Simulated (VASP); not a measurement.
Here is a VASP 6.6.1 calculation.

File POSCAR:

```
P
1.0
    1.7540206029      1.0126844773      3.1809953500
   -1.7540206029      1.0126844773      3.1809953500
    0.0000000000     -2.0253689546      3.1809953500
P
2
Direct
    0.2270800000      0.2270800000      0.2270800000
    0.7729200000      0.7729200000      0.7729200000
```

INCAR.step1

```
SYSTEM = P
PREC = Accurate
ENCUT = 550
ISMEAR = -1
SIGMA = 0.05
LREAL = .False.
LASPH = .True.
NELM = 120
NBANDS = 12
GGA = PE
ALGO = Normal
EDIFF = 1E-5
LWAVE = .True.
LCHARG = .False.
GGA_COMPAT = .False.
```

File INCAR.step2:

```
SYSTEM = P
PREC = Accurate
ENCUT = 550
EDIFF = 1E-6
ISMEAR = -1
SIGMA = 0.05
LREAL = .False.
LASPH = .True.
NELM = 120
ALGO = Normal
ISIF = 2
LWAVE = .False.
LCHARG = .True.
METAGGA = R2SCAN
LMIXTAU = .True.
IVDW = 13
VDW_S6 = 1.0
VDW_S8 = 0.6018749
VDW_A1 = 0.51559235
VDW_A2 = 5.77342911
LELF = .True.
LVHAR = .True.
NBANDS = 12
ISTART = 1
GGA_COMPAT = .False.
```

KPOINTS

```
Automatic mesh
0
Gamma
  6 6 6
  0 0 0
```

Potentials or basis: VASP PAW PBE potentials, release 64 (P).

Command:

```console
$ cat potpaw_PBE.64/P/POTCAR > POTCAR
$ cp INCAR.step1 INCAR
$ mpirun -np 1 vasp_std > vasp.out
$ cp INCAR.step2 INCAR
$ mpirun -np 1 vasp_std > vasp.out
```

(1) What does it give for the dispersion energy per atom?

(2) Predict the largest force.

(3) Predict the band gap on the k mesh.

Answers

(1) -0.162 eV.

(2) 0.531 eV/Å.

(3) zero (bands 5 and 6 overlap by 0.53 eV).

Caveat: the k points lie up to 0.36 Å⁻¹ apart, too coarse for converged energies and pressures of a metal; the PAW data sets were made with another functional, which shifts forces and pressure a little.

The r2SCAN+D4 single point behind this (2 atoms in its input) took 98 s of wall time on one MPI rank of Intel Xeon (Emerald Rapids). The host was shared with other jobs, which can slow a run.
